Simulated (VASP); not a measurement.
Wanted: the native input for a VASP 6.6.1 run.

* Task: relaxation of shape and atoms at fixed volume
* Functional: PBE
* Potentials or basis: VASP PAW PBE potentials, release 64 (Si, O)
* Cutoff: 600 eV
* k mesh: 8 × 8 × 12
* Occupations: gaussian, width 0.02 eV
* Spin: no spin polarisation
* Dipole correction: no
* Further INCAR settings: ALGO = Normal; EDIFF = 1e-07; IBRION = 2; EDIFFG = -0.01; NSW = 50; ISIF = 4

The structure of SiO2 lies in POSCAR:

```
SiO2
1.0
    4.1932043763      0.0000000000      0.0000000000
    0.0000000000      4.1932043763      0.0000000000
    0.0000000000      0.0000000000      2.6633023786
Si O
2 4
Direct
    0.0000000000      0.0000000000      0.0000000000
    0.5000000000      0.5000000000      0.5000000000
    0.3069759206      0.3069759206      0.0000000000
    0.1930240794      0.8069759206      0.5000000000
    0.6930240794      0.6930240794      0.0000000000
    0.8069759206      0.1930240794      0.5000000000
```

One way to write it, as run:

INCAR

```
  PREC = Accurate
  ENCUT = 600
  EDIFF = 1E-7
  ISMEAR = 0
  SIGMA = 0.02
  LREAL = F
  LASPH = T
  NELM = 120
  ALGO = Normal
  ISIF = 4
  LWAVE = F
  LCHARG = F
  GGA = PE
  IBRION = 2
  NSW = 50
  EDIFFG = -0.01
  GGA_COMPAT = F
  NELMIN = 4
```

KPOINTS

```
Automatic mesh
0
Gamma
  8 8 12
```

Potentials or basis: VASP PAW PBE potentials, release 64 (Si, O).

Launch:

```bash
$ cat potpaw_PBE.64/Si/POTCAR potpaw_PBE.64/O/POTCAR > POTCAR
$ mpirun -np 1 vasp_std > vasp.out
```

It gave:

```json
{
  "Energy gained by relaxing": "1.1 meV/atom",
  "Ionic steps": "5",
  "Pressure after relaxing": "8.2 GPa",
  "Band gap on the k mesh": "5.47 eV"
}
```

Run time: 6.8 min on 1 thread of Oxide Virtual Turin-like Processor, on a shared host, peak memory 0.2 GiB.
